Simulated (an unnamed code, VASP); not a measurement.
Given: the input of a run of VASP 6.6.1 on I.

Contents of INCAR:

```
SYSTEM = I
  PREC = Accurate
  ENCUT = 520
  EDIFF = 1E-7
  ISMEAR = -1
  SIGMA = 0.05
  LREAL = .False.
  LASPH = .True.
  NELM = 60
  ALGO = Normal
  ISIF = 2
  LWAVE = .False.
  LCHARG = .False.
  GGA = B5
  ALDAX = 1.0
  AGGAX = 1.0
  AGGAC = 1.0
  ALDAC = 0.0
  NBANDS = 22
```

Contents of KPOINTS:

```
Automatic mesh
0
Gamma
  7 7 3
  0 0 0
```

Contents of POSCAR:

```
I
1.0
    3.5608297907     -2.3461283221      0.0000000000
    3.5608297907      2.3461283221      0.0000000000
    0.0000000000      0.0000000000      9.5935177805
I
4
Direct
    0.6493000000      0.3507000000      0.3844000000
    0.1493000000      0.8507000000      0.1156000000
    0.3507000000      0.6493000000      0.6156000000
    0.8507000000      0.1493000000      0.8844000000
```

Potentials or basis: VASP PAW PBE potentials, release 64 (I).

The run is started by

```sh
$ cat potpaw_PBE.64/I/POTCAR > POTCAR
$ mpirun -np 1 vasp_std > vasp.out
```

Problem. Translate it to the unnamed code. Potentials there: unnamed-code PAW.

Solution. As run (the cutoff follows the program's own potentials):

Contents of input.yaml:

```yaml
crystal:
  lattice:
    - [3.5608297907, -2.3461283221, 0.0]
    - [3.5608297907, 2.3461283221, 0.0]
    - [0.0, 0.0, 9.5935177805]
  atoms:
    - { symbol: I, position: [0.6493, 0.3507, 0.3844] }
    - { symbol: I, position: [0.1493, 0.8507, 0.1156] }
    - { symbol: I, position: [0.3507, 0.6493, 0.6156] }
    - { symbol: I, position: [0.8507, 0.1493, 0.8844] }
hamiltonian:
  xc: blyp
  pseudopotentials: { kind: paw }
kpoints:
  mp_grid: { grid: [7, 7, 3] }
scf:
  occupations: { method: fermi_dirac, width: 0.05 }
output:
  forces: true
  stress: true
  eigenvalues: true
```

Potentials or basis: unnamed-code PAW.

Command:

```bash
$ dft run input.yaml --threads 2 --pin off --max-ram 5120MiB --backend cpu --events-out ev --progress --plain --runs-dir out
```

Both were run:

|  | VASP | unnamed code | unnamed code less VASP |
| --- | --- | --- | --- |
| gap on the k mesh at the Fermi level (eV) | 1.47 | 1.47 | -0.003 |
| least direct gap on the mesh (eV) | 1.58 | 1.58 | -0.003 |
| pressure (GPa) | 6.3 | 6.2 | -0.09 |
| traceless stress, the component that is largest in VASP (GPa) | 3.42 | 3.34 | -0.078 |
| rms of the force components (eV/Å) | 0.998 | 0.982 | -0.0154 |

VASP's potentials were made for PBE, not for BLYP. Atom by atom the forces differ by 0.015 eV/Å (rms over components). VASP's potentials hold 28 valence electrons a cell and the unnamed code's 68, so a difference there can come from the potentials and not from the codes.

Spin-orbit coupling is off throughout. Noted on the unnamed code's run: odd divisions of the mesh miss points on the zone boundary, where band edges often lie, so the gap on the mesh can be too wide.

Time and hardware:

|  | VASP | unnamed code |
| --- | --- | --- |
| wall time | not given | 6 s |
| run on | 1 core | 2 threads |
| processor | Intel Xeon 6975P-C (Granite Rapids) | Arm Neoverse V1 |
| launch command | `mpirun -np 1 vasp_std > vasp.out` | `dft run input.yaml --threads 2 --pin off --max-ram 5120MiB --backend cpu --events-out ev --progress --plain --runs-dir out` |

Each time is that of a single run on a host shared with other jobs, which can slow it. A time includes anything else that the run computed. The unnamed code was a development build.
